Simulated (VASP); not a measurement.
# ScSi7O16 (a cell with a defect) in VASP: a series of runs

ScSi7O16 (a cell with a defect) is run at these levels: PBE; tasks: single point.

Program: VASP 6.6.1. These are calculated values, not measurements. Logs are shortened: lines on timing, memory, paths and dates and some standing lists are left out, and cuts for length are marked.

**1. The cell of the first run**

The cell holds a defect, 24 atoms: a = 8.726 Å, b = 8.726 Å, c = 7.186 Å, α = 65.69°, β = 65.69°, γ = 48.63°.

**2. Single point, PBE**

Contents of INCAR:

```
SYSTEM = ScSi7O16
PREC = Accurate
ENCUT = 520
EDIFF = 1E-6
ISMEAR = -1
SIGMA = 0.01
LREAL = .FALSE.
LASPH = .TRUE.
NELM = 120
ALGO = Normal
ISIF = 2
LWAVE = .FALSE.
LCHARG = .FALSE.
GGA = PE
NBANDS = 86
NELECT = 136.0
GGA_COMPAT = .FALSE.
```

Contents of KPOINTS:

```
Automatic mesh
0
Gamma
  1 1 1
  0.25 0.25 0.25
```

Contents of POSCAR:

```
ScSi7O16
1.0
    0.0000000000      5.0813926894      7.0944098913
    5.0813926894      0.0000000000      7.0944098913
    5.0813926894      5.0813926894      0.0000000000
Si Sc O
7 1 16
Direct
    0.2551961234      0.2501078131      0.4451204415
    0.7474551681      0.7496098045      0.9490890220
    0.0485072094      0.6936477561      0.1478159903
    0.5908916295      0.1574133140      0.6052749883
    0.4118565186      0.8420095574      0.3523452443
    0.9540970573      0.3058092279      0.8889194355
    0.0012891543     -0.0004274931      0.3073024891
    0.5012075454      0.4999138920      0.7888671356
    0.1357335154      0.2178669798      0.6840424867
    0.5436339254      0.7769844809      0.1239470110
    0.4583577096      0.3206464547      0.7523747140
    0.9452691799      0.8666873328      0.2802672578
    0.4586694444      0.2234565763      0.4434683705
    0.8671971436      0.7821128525      1.0356599454
    0.2058740648      0.8451924744      0.4121031990
    0.7516033127      0.3339322977      0.8980340616
    0.0571860210      0.1320421566      0.0909342619
    0.5447782034      0.6781893000      0.5297256525
    0.3308077239      0.0789147069      0.3290335298
    0.9058243835      0.5208396277      0.8916684487
    0.2512229411      0.6657869507      0.9831809283
    0.7969261039      0.1541491245      0.4623279640
    0.0967173388      0.4782005846      0.3164441282
    0.6719963228      0.9201924630      0.7370526751
```

Potentials or basis: VASP PAW PBE potentials, release 64 (Si, Sc_sv, O).

Command:

```bash
cat potpaw_PBE.64/Si/POTCAR potpaw_PBE.64/Sc_sv/POTCAR potpaw_PBE.64/O/POTCAR > POTCAR
mpirun -np 1 vasp_std > vasp.out
```

OUTCAR:

```text
SYSTEM = ScSi7O16
   PREC = Accurate
   ENCUT = 520
   EDIFF = 1E-6
   ISMEAR = -1
   LREAL = .FALSE.
   LASPH = .TRUE.
   NELM = 120
   ISIF = 2
   GGA = PE
   NELECT = 136.0

 ion  position               nearest neighbor table
   1  0.255  0.250  0.445-  23 1.62   9 1.62  19 1.62  13 1.63   4 3.07   5 3.12
   2  0.747  0.750  0.949-  20 1.62  14 1.62  24 1.62  10 1.63   5 3.07   4 3.12
   3  0.049  0.694  0.148-  21 1.59  14 1.63  12 1.64  23 1.64   7 3.05
   4  0.591  0.157  0.605-  11 1.59  24 1.64  13 1.64  22 1.65   7 2.98   1 3.07   2 3.12   8 3.25

   5  0.412  0.842  0.352-  18 1.59  19 1.64  10 1.64  15 1.65   7 2.98   2 3.07   1 3.12   8 3.25

   6  0.954  0.306  0.889-  16 1.59   9 1.63  17 1.64  20 1.64   7 3.05
   7  0.001  1.000  0.307-  17 1.62  12 1.62  15 1.63  22 1.63   4 2.98   5 2.98   3 3.05   6 3.05

   8  0.501  0.500  0.789-  16 1.94  21 1.95  18 1.96  11 1.96   5 3.25   4 3.25
   9  0.136  0.218  0.684-   1 1.62   6 1.63
  10  0.544  0.777  0.124-   2 1.63   5 1.64
  11  0.458  0.321  0.752-   4 1.59   8 1.96
  12  0.945  0.867  0.280-   7 1.62   3 1.64
  13  0.459  0.223  0.443-   1 1.63   4 1.64
  14  0.867  0.782  0.036-   2 1.62   3 1.63
[... 8 lines left out ...]
  23  0.097  0.478  0.316-   1 1.62   3 1.64
  24  0.672  0.920  0.737-   2 1.62   4 1.64

  LATTYP: Found a body centered tetragonal cell.
 ALAT       =     7.1861744571
 C/A-ratio  =     1.9744608021

  Lattice vectors:

 A1 = (  -5.0813926894,   0.0000000000,   7.0944098913)
 A2 = (   5.0813926894,   0.0000000000,   7.0944098913)
 A3 = (   0.0000000000,   5.0813926894,  -7.0944098913)

Analysis of symmetry for initial positions (statically):
=====================================================================
 Subroutine PRICEL returns:
 Original cell was already a primitive cell.

 Routine SETGRP: Setting up the symmetry group for a
 body centered tetragonal supercell.

 Subroutine GETGRP returns: Found  1 space group operations
 (whereof  1 operations were pure point group operations)
 out of a pool of 16 trial point group operations.

The static configuration has the point symmetry C_1 .

Analysis of symmetry for dynamics (positions and initial velocities):
=====================================================================
 Subroutine PRICEL returns:
 Original cell was already a primitive cell.

 Routine SETGRP: Setting up the symmetry group for a
 body centered tetragonal supercell.

 Subroutine GETGRP returns: Found  1 space group operations
 (whereof  1 operations were pure point group operations)
 out of a pool of 16 trial point group operations.

[... 129 lines left out ...]
   ISIF   =      2    stress and relaxation
   ISYM   =      2    0-nonsym 1-usesym 2-fastsym
   POTIM  = 0.5000    time-step for ionic-motion
   TEBEG  =    0.0;   TEEND  =   0.0 temperature during run
   PSTRESS=    0.0 pullay stress
   NELECT =     136.0000    total number of electrons
   NUPDOWN=      -1.0000    fix difference up-down
   EMIN   =  10.00;   EMAX   =-10.00  energy-range for DOS
   EFERMI =   0.00;   METHOD = LEGACY
   ISMEAR =    -1;   SIGMA  =   0.01  broadening in eV -4-tet -1-fermi 0-gaus
   EFERMI_NEDOS =   21; number of points for ismear=-14 and -15
   IALGO  =     38    algorithm
   IMIX   =      4    mixing-type and parameters
     AMIX     =   0.40;   BMIX     =  1.00
     AMIX_MAG =   1.60;   BMIX_MAG =  1.00
  volume/ion in A,a.u.               =      15.27       103.01
  Fermi-wavevector in a.u.,A,eV,Ry     =   1.176568  2.223392 18.834727  1.384313
  Thomas-Fermi vector in A             =   2.312930
   LORBIT       =      0    0 simple, 1 ext, 2 COOP (PROOUT), +10 PAW based schemes
   GGA     = PE    functional components
   LHFCALC =     F    Hartree Fock is set to
   AEXX    =    0.0000 exact exchange contribution
   IVDW    =     0    specifies the selected vdW correction
   LEPSILON=     F    determine dielectric tensor
   LRPA    =     F    only Hartree local field effects (RPA)
 non-spin polarized calculation
  energy-cutoff  :      520.00
  volume of cell :      366.36
 maximum number of plane-waves:      9873
 NGX is ok and might be reduce to    70

 number of electron     136.0000005 magnetization

 Free energy of the ion-electron system (eV)
  ---------------------------------------------------
  ext. energy  EPLUGINS =         0.00000000
  ---------------------------------------------------
  free energy    TOTEN  =      -189.08250567 eV

  energy without entropy =     -189.08250567  energy(sigma->0) =     -189.08250567

 E-fermi :   0.1104     XC(G=0):  -8.3062

 val. band max:       -0.1748726034   @ k =   0.0000   0.0000  -0.2500
 cond. band min:       5.5643720506   @ k =   0.0000   0.0000  -0.2500
 fundamental gap:      5.7392446540
 Fermi energy:         0.1103648067

 k-point     1 :       0.2500    0.2500    0.2500
  band No.  band energies     occupation
      1     -46.4893      2.00000
      2     -25.3135      2.00000
      3     -25.3043      2.00000
      4     -25.3026      2.00000
      5     -19.5422      2.00000
      6     -19.0602      2.00000
[... 321 lines left out ...]
     79       8.8250      0.00000
     80       8.9483      0.00000
 [bands above 80 left out]

------------------------ aborting loop because EDIFF is reached ----------------------------------------

  FORCE on cell =-STRESS in cart. coord.  units (eV):
  Direction    XX          YY          ZZ          XY          YZ          ZX
  --------------------------------------------------------------------------------------
  -------------------------------------------------------------------------------------
  Total       10.9967452     10.9676753     10.7699736     -0.0608069      0.2950740     -0.3647818
  in kB       48.0909055     47.9637774     47.0991893     -0.2659204      1.2904160     -1.5952616
  external PRESSURE =      47.7179574 kB  Pullay stress =       0.0000000 kB

 VOLUME and BASIS-vectors are now :
 -----------------------------------------------------------------------------
  energy-cutoff  :      520.00
  volume of cell :      366.36
      direct lattice vectors                 reciprocal lattice vectors
     0.000000000  5.081392689  7.094409891    -0.098398221  0.098398221  0.070478025
     5.081392689  0.000000000  7.094409891     0.098398221 -0.098398221  0.070478025
     5.081392689  5.081392689  0.000000000     0.098398221  0.098398221 -0.070478025

 POSITION                                       TOTAL-FORCE (eV/Angst)
 -----------------------------------------------------------------------------------
      3.53273      3.55858      3.58483        -0.021207     -0.028188     -0.006538
      8.63176      8.62081     10.62079        -0.024852     -0.008115      0.011847
      4.27581      0.99760      5.26515         0.035084     -0.028972     -0.051817
      3.87552      6.07819      5.30878        -0.045471     -0.019507      0.000362
      6.06899      3.88321      8.89544        -0.018496     -0.050165     -0.004063
      6.07089      9.36509      8.93829        -0.022426      0.042471      0.056407
[... 16 lines left out ...]
      4.03790      2.09944      4.07870         0.002043     -0.006177      0.018449
      8.42111      7.15993     11.29564         0.015227      0.003246      0.011882
 -----------------------------------------------------------------------------------
    total drift:                               -0.000670      0.000434      0.000472

  FREE ENERGIE OF THE ION-ELECTRON SYSTEM (eV)
  ---------------------------------------------------
  free  energy   TOTEN  =      -189.0825056673 eV

  energy  without entropy=     -189.0825056673  energy(sigma->0) =     -189.08250567
```

stdout:

```text
POSCAR found type information on POSCAR SiScO
 POSCAR found :  3 types and      24 ions
 scaLAPACK will be used
 -----------------------------------------------------------------------------
|                                                                             |
|                                                                             |
|     You have a (more or less) 'large supercell' and for larger cells it     |
|     might be more efficient to use real-space projection operators.         |
|     Therefore, try LREAL= Auto in the INCAR file.                           |
|     Mind: For very accurate calculation, you might also keep the            |
|     reciprocal projection scheme (i.e. LREAL=.FALSE.).                      |
|                                                                             |
 -----------------------------------------------------------------------------

 LDA part: xc-table for (Slater+PW92), standard interpolation
 POSCAR, INCAR and KPOINTS ok, starting setup
 FFT: planning ... GRIDC
 FFT: planning ... GRID_SOFT
 FFT: planning ... GRID
 WAVECAR not read
 entering main loop
 the old and the new charge density differ
 old charge density:   135.00000 new  136.00000
    0.428E+01
```

Wall time 3.4 min (1 thread of Intel Xeon (Emerald Rapids), shared host); peak memory 0.61 GiB.

What came out:

```yaml
Free_energy: -189.0825 eV
Largest_force: 0.074 eV/Å
```

Forces on the atoms (eV/Å):
```
Si  -0.021 -0.028 -0.007
Si  -0.025 -0.008  0.012
Si   0.035 -0.029 -0.052
Si  -0.045 -0.020  0.000
Si  -0.018 -0.050 -0.004
Si  -0.022  0.042  0.056
Si   0.008  0.010 -0.008
Sc   0.006  0.003 -0.009
O    0.011 -0.002  0.002
O    0.021  0.011  0.000
O    0.017 -0.014 -0.038
O    0.001  0.003  0.021
O    0.006  0.011 -0.006
O    0.002  0.015 -0.005
O    0.001  0.006  0.013
O    0.008  0.025 -0.027
O    0.011  0.003 -0.013
O   -0.012  0.020  0.037
O    0.002  0.012 -0.003
O   -0.014 -0.007 -0.011
O    0.016  0.001  0.021
O   -0.005 -0.002 -0.011
O    0.002 -0.006  0.018
O    0.015  0.003  0.012
```

Caveat: the cell carries a net charge on a neutralising background, which shifts energy and pressure; the cell is charged against a uniform background, so pressure and absolute levels hang on convention.

(Part 1 of 2 ends here.)
